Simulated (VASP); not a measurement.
# Zn2HSe2 in VASP: single point with PBEsol

Aim: the single point of Zn2HSe2 with PBEsol.

All numbers are computed with VASP 6.6.1; they aren't measurements. Logs are shortened: lines on timing, memory, paths and dates and some standing lists are left out, and cuts for length are marked.

### 1 The cell of the first run

The cell holds a wire or tube with vacuum around it, 20 atoms: a = 25.800 Å, b = 9.500 Å, c = 6.981 Å, α = 90.00°, β = 90.00°, γ = 90.00°.

### 2 Single point, PBEsol

INCAR reads:

```
PREC     = Accurate       # precision mode
ENCUT    = 400            # plane-wave cutoff, eV
EDIFF    = 1E-6           # SCF threshold, eV
ISMEAR   = 0              # smearing method
SIGMA    = 0.05           # smearing width, eV
LREAL    = F              # projectors in reciprocal space
LASPH    = T              # aspherical terms in the spheres
NELM     = 120            # most SCF steps
ALGO     = Normal         # electronic algorithm
ISIF     = 2              # what is computed and relaxed
LWAVE    = F              # write WAVECAR
LCHARG   = F              # write CHGCAR
GGA      = PS             # functional
NBANDS   = 90             # bands
GGA_COMPAT= F
```

KPOINTS reads:

```
regular mesh
0
Gamma
  1 1 5
```

POSCAR reads:

```
Zn2HSe2
1.0
   25.8000000000      0.0000000000      0.0000000000
    0.0000000000      9.5000000000      0.0000000000
    0.0000000000      0.0000000000      6.9806803621
Zn Se H
8 8 4
Direct
    0.7733729051      0.4895073795      0.3333333333
    0.6171598165      0.4895073795      0.3333333333
    0.6952663608      0.4895073795      0.8333333333
    0.4609467278      0.4895073795      0.3333333333
    0.5390532722      0.4895073795      0.8333333333
    0.3047336392      0.4895073795      0.3333333333
    0.3828401835      0.4895073795      0.8333333333
    0.2266270949      0.4895073795      0.8333333333
    0.6952663608      0.5104926205      0.1666666667
    0.7733729051      0.5104926205      0.6666666667
    0.5390532722      0.5104926205      0.1666666667
    0.6171598165      0.5104926205      0.6666666667
    0.3828401835      0.5104926205      0.1666666667
    0.4609467278      0.5104926205      0.6666666667
    0.2266270949      0.5104926205      0.1666666667
    0.3047336392      0.5104926205      0.6666666667
    0.8252116513      0.5034351316      0.2227178770
    0.1747883487      0.5034351316      0.7227178770
    0.8225361031      0.4972837202      0.7715729381
    0.1774638969      0.4972837202      0.2715729381
```

Potentials or basis: VASP PAW PBE potentials, release 64 (Zn, Se, H).

Launch:

```console
$ cat potpaw_PBE.64/Zn/POTCAR potpaw_PBE.64/Se/POTCAR potpaw_PBE.64/H/POTCAR > POTCAR
$ mpirun -np 1 vasp_std > vasp.out
```

OUTCAR:

```text
PREC = Accurate
   ENCUT = 400
   EDIFF = 1E-6
   ISMEAR = 0
   LREAL = F
   LASPH = T
   NELM = 120
   ISIF = 2
   GGA = PS

 ion  position               nearest neighbor table
   1  0.773  0.490  0.333-  17 1.55   9 2.34  10 2.34
   2  0.617  0.490  0.333-   9 2.34  11 2.34  12 2.34
   3  0.695  0.490  0.833-  10 2.34  12 2.34   9 2.34
   4  0.461  0.490  0.333-  13 2.34  14 2.34  11 2.34
   5  0.539  0.490  0.833-  12 2.34  11 2.34  14 2.34
   6  0.305  0.490  0.333-  13 2.34  15 2.34  16 2.34
[... 8 lines left out ...]
  15  0.227  0.510  0.167-  20 1.47   6 2.34   8 2.34
  16  0.305  0.510  0.667-   7 2.34   8 2.34   6 2.34
  17  0.825  0.503  0.223-   1 1.55
  18  0.175  0.503  0.723-   8 1.55
  19  0.823  0.497  0.772-  10 1.47
  20  0.177  0.497  0.272-  15 1.47

  LATTYP: Found a simple orthorhombic cell.
 ALAT       =     6.9806803621
 B/A-ratio  =     1.3608988676
 C/A-ratio  =     3.6959148194

  Lattice vectors:

 A1 = (   0.0000000000,   0.0000000000,  -6.9806803621)
 A2 = (   0.0000000000,   9.5000000000,   0.0000000000)
 A3 = (  25.8000000000,   0.0000000000,   0.0000000000)

Analysis of symmetry for initial positions (statically):
=====================================================================
 Subroutine PRICEL returns:
 Original cell was already a primitive cell.

 Routine SETGRP: Setting up the symmetry group for a
 simple orthorhombic supercell.

 Subroutine GETGRP returns: Found  2 space group operations
 (whereof  1 operations were pure point group operations)
 out of a pool of  8 trial point group operations.

The static configuration has the point symmetry C_1 .
 The point group associated with its full space group is C_1h.

Analysis of symmetry for dynamics (positions and initial velocities):
=====================================================================
 Subroutine PRICEL returns:
 Original cell was already a primitive cell.

 Routine SETGRP: Setting up the symmetry group for a
 simple orthorhombic supercell.

 Subroutine GETGRP returns: Found  2 space group operations
 (whereof  1 operations were pure point group operations)
 out of a pool of  8 trial point group operations.

The dynamic configuration has the point symmetry C_1 .
 The point group associated with its full space group is C_1h.

 Subroutine INISYM returns: Found  2 space group operations
 (whereof  1 operations are pure point group operations),
 and found     1 'primitive' translations

----------------------------------------------------------------------------------------

                                     Primitive cell

  volume of cell :    1710.9648

  direct lattice vectors                    reciprocal lattice vectors
    25.800000000  0.000000000  0.000000000     0.038759690  0.000000000  0.000000000
     0.000000000  9.500000000  0.000000000     0.000000000  0.105263158  0.000000000
     0.000000000  0.000000000  6.980680362     0.000000000  0.000000000  0.143252512

  length of vectors
    25.800000000  9.500000000  6.980680362     0.038759690  0.105263158  0.143252512

  position of ions in fractional coordinates (direct lattice)
     0.773372905  0.489507379  0.333333333
     0.617159816  0.489507379  0.333333333
     0.695266361  0.489507379  0.833333333
     0.460946728  0.489507379  0.333333333
     0.539053272  0.489507379  0.833333333
     0.304733639  0.489507379  0.333333333
[... 12 lines left out ...]
     0.822536103  0.497283720  0.771572938
     0.177463897  0.497283720  0.271572938

  ion indices of the primitive-cell ions
   primitive index   ion index
                 1           1
                 2           2
                 3           3
                 4           4
                 5           5
                 6           6
[... 12 lines left out ...]
                19          19
                20          20

----------------------------------------------------------------------------------------

 KPOINTS: regular mesh

Automatic generation of k-mesh.
 Grid dimensions read from file:
 generate k-points for:    1    1    5

 Generating k-lattice:

  Cartesian coordinates                     Fractional coordinates (reciprocal lattice)
     0.038759690  0.000000000  0.000000000     1.000000000  0.000000000  0.000000000
     0.000000000  0.105263158  0.000000000     0.000000000  1.000000000  0.000000000
     0.000000000  0.000000000  0.028650502     0.000000000  0.000000000  0.200000000

  Length of vectors
     0.038759690  0.105263158  0.028650502

  Shift w.r.t. Gamma in fractional coordinates (k-lattice)
     0.000000000  0.000000000  0.000000000

 Subroutine IBZKPT returns following result:
 ===========================================

 Found      3 irreducible k-points:

 Following reciprocal coordinates:
            Coordinates               Weight
  0.000000  0.000000  0.000000      1.000000
  0.000000  0.000000  0.200000      2.000000
  0.000000  0.000000  0.400000      2.000000
   k-points           NKPTS =      3   k-points in BZ     NKDIM =      3   number of bands    NBANDS=     90
   number of dos      NEDOS =    301   number of ions     NIONS =     20
   total plane-waves  NPLWV = 516096
   dimension x,y,z NGX =   168 NGY =   64 NGZ =   48
   dimension x,y,z NGXF=   336 NGYF=  128 NGZF=   96
   ions per type =               8   8   4
   NGX,Y,Z   is equivalent  to a cutoff of  10.83, 11.20, 11.43 a.u.
   NGXF,Y,Z  is equivalent  to a cutoff of  21.65, 22.40, 22.86 a.u.
 SYSTEM =  unknown system
   PREC   = accura    normal or accurate (medium, high low for compatibility)
   ISTART =      0    job   : 0-new  1-cont  2-samecut
   ICHARG =      2    charge: 1-file 2-atom 10-const
   ISPIN  =      1    spin polarized calculation?
   LNONCOLLINEAR =      F non collinear calculations
   LSORBIT =      F    spin-orbit coupling
   LASPH  =      T    aspherical Exc in radial PAW
   ENCUT  =  400.0 eV  29.40 Ry    5.42 a.u.  42.07 15.49 11.38*2*pi/ulx,y,z
   NELM   =    120;   NELMIN=  2; NELMDL= -5     # of ELM steps
   EDIFF  = 0.1E-05   stopping-criterion for ELM
   LREAL  =      F    real-space projection
   EDIFFG = 0.1E-04   stopping-criterion for IOM
   NSW    =      0    number of steps for IOM
   IBRION =     -1    ionic relax: 0-MD 1-quasi-New 2-CG
   NFREE  =      0    steps in history (QN), initial steepest desc. (CG)
   ISIF   =      2    stress and relaxation
   ISYM   =      2    0-nonsym 1-usesym 2-fastsym
   POTIM  = 0.5000    time-step for ionic-motion
   TEBEG  =    0.0;   TEEND  =   0.0 temperature during run
   PSTRESS=    0.0 pullay stress
   NELECT =     148.0000    total number of electrons
   NUPDOWN=      -1.0000    fix difference up-down
   EMIN   =  10.00;   EMAX   =-10.00  energy-range for DOS
   EFERMI =   0.00;   METHOD = LEGACY
   ISMEAR =     0;   SIGMA  =   0.05  broadening in eV -4-tet -1-fermi 0-gaus
   EFERMI_NEDOS =   21; number of points for ismear=-14 and -15
   IALGO  =     38    algorithm
   IMIX   =      4    mixing-type and parameters
     AMIX     =   0.40;   BMIX     =  1.00
     AMIX_MAG =   1.60;   BMIX_MAG =  1.00
  volume/ion in A,a.u.               =      85.55       577.31
  Fermi-wavevector in a.u.,A,eV,Ry     =   0.724016  1.368193  7.132170  0.524200
  Thomas-Fermi vector in A             =   1.814379
   LORBIT       =      0    0 simple, 1 ext, 2 COOP (PROOUT), +10 PAW based schemes
   GGA     = PS    functional components
   LHFCALC =     F    Hartree Fock is set to
   AEXX    =    0.0000 exact exchange contribution
   IVDW    =     0    specifies the selected vdW correction
   LEPSILON=     F    determine dielectric tensor
   LRPA    =     F    only Hartree local field effects (RPA)
 non-spin polarized calculation
 Gauss-broadening in eV      SIGMA  =   0.05
  energy-cutoff  :      400.00
  volume of cell :     1710.96
 maximum number of plane-waves:     31129
   NGX = 85   NGY = 31   NGZ = 23

 number of electron     148.0000131 magnetization

 Free energy of the ion-electron system (eV)
  ---------------------------------------------------
  ext. energy  EPLUGINS =         0.00000000
  ---------------------------------------------------
  free energy    TOTEN  =       -59.35646460 eV

  energy without entropy =      -59.35646460  energy(sigma->0) =      -59.35646460

 E-fermi :  -4.2052     XC(G=0):  -3.0457

 val. band max:       -4.4490175845   @ k =   0.0000   0.0000   0.0000
 cond. band min:      -2.1101054674   @ k =   0.0000   0.0000   0.0000
 fundamental gap:      2.3389121170
 Fermi energy:        -4.2052137882

 k-point     1 :       0.0000    0.0000    0.0000
  band No.  band energies     occupation
      1     -17.1882      2.00000
      2     -17.1861      2.00000
      3     -16.7675      2.00000
      4     -16.5568      2.00000
      5     -16.2877      2.00000
      6     -16.1964      2.00000
[... 78 lines left out ...]
     85       0.5231      0.00000
     86       0.6895      0.00000

 k-point     2 :       0.0000    0.0000    0.2000
  band No.  band energies     occupation
      1     -17.1781      2.00000
      2     -17.1768      2.00000
      3     -16.7221      2.00000
      4     -16.5274      2.00000
      5     -16.2820      2.00000
      6     -16.2576      2.00000
[... 78 lines left out ...]
     85       0.3709      0.00000
     86       0.6898      0.00000

 k-point     3 :       0.0000    0.0000    0.4000
  band No.  band energies     occupation
      1     -17.1619      2.00000
      2     -17.1616      2.00000
      3     -16.5964      2.00000
      4     -16.4644      2.00000
      5     -16.3885      2.00000
      6     -16.3163      2.00000
[... 78 lines left out ...]
     85       0.2729      0.00000
     86       0.3898      0.00000
 [bands above 86 left out]

------------------------ aborting loop because EDIFF is reached ----------------------------------------

  FORCE on cell =-STRESS in cart. coord.  units (eV):
  Direction    XX          YY          ZZ          XY          YZ          ZX
  --------------------------------------------------------------------------------------
  -------------------------------------------------------------------------------------
  Total        0.3634774     -0.6154486      1.8198156      0.0000000      0.1340925      0.0000000
  in kB        0.3403666     -0.5763168      1.7041071      0.0000000      0.1255666      0.0000000
  external PRESSURE =       0.4893856 kB  Pullay stress =       0.0000000 kB

 VOLUME and BASIS-vectors are now :
 -----------------------------------------------------------------------------
  energy-cutoff  :      400.00
  volume of cell :     1710.96
      direct lattice vectors                 reciprocal lattice vectors
    25.800000000  0.000000000  0.000000000     0.038759690  0.000000000  0.000000000
     0.000000000  9.500000000  0.000000000     0.000000000  0.105263158  0.000000000
     0.000000000  0.000000000  6.980680362     0.000000000  0.000000000  0.143252512

 POSITION                                       TOTAL-FORCE (eV/Angst)
 -----------------------------------------------------------------------------------
     19.95302      4.65032      2.32689         0.746089      0.074302     -0.668692
     15.92272      4.65032      2.32689         0.072068      0.002810     -0.146590
     17.93787      4.65032      5.81723        -0.031895     -0.047408      0.365019
     11.89243      4.65032      2.32689         0.047546     -0.017929      0.037932
     13.90757      4.65032      5.81723        -0.047546     -0.017929      0.037932
      7.86213      4.65032      2.32689         0.031895     -0.047408      0.365019
[... 12 lines left out ...]
     21.22143      4.72420      5.38610         0.032756     -0.186636      0.110675
      4.57857      4.72420      1.89576        -0.032756     -0.186636      0.110675
 -----------------------------------------------------------------------------------
    total drift:                                0.000000     -0.006828      0.001170

  FREE ENERGIE OF THE ION-ELECTRON SYSTEM (eV)
  ---------------------------------------------------
  free  energy   TOTEN  =       -59.3564645965 eV

  energy  without entropy=      -59.3564645965  energy(sigma->0) =      -59.35646460
```

Wall time 23 min (1 thread of Oxide Virtual Turin-like, shared host); peak memory 1.1 GiB.

What came out:

- Free energy: -59.3565 eV
- Largest force: 1.005 eV/Å
- Band gap on the k mesh: 2.34 eV

Forces on the atoms (eV/Å):
```
Zn   0.746  0.074 -0.669
Zn   0.072  0.003 -0.147
Zn  -0.032 -0.047  0.365
Zn   0.048 -0.018  0.038
Zn  -0.048 -0.018  0.038
Zn   0.032 -0.047  0.365
Zn  -0.072  0.003 -0.147
Zn  -0.746  0.074 -0.669
Se  -0.307 -0.005  0.310
Se  -0.565  0.280 -0.025
Se  -0.091  0.012  0.015
Se   0.176  0.023 -0.010
Se  -0.176  0.023 -0.010
Se   0.091  0.012  0.015
Se   0.565  0.280 -0.025
Se   0.307 -0.005  0.310
H    0.014 -0.134  0.012
H   -0.014 -0.134  0.012
H    0.033 -0.187  0.111
H   -0.033 -0.187  0.111
```

Caveat: the PAW data sets were made with another functional, which shifts forces and pressure a little.
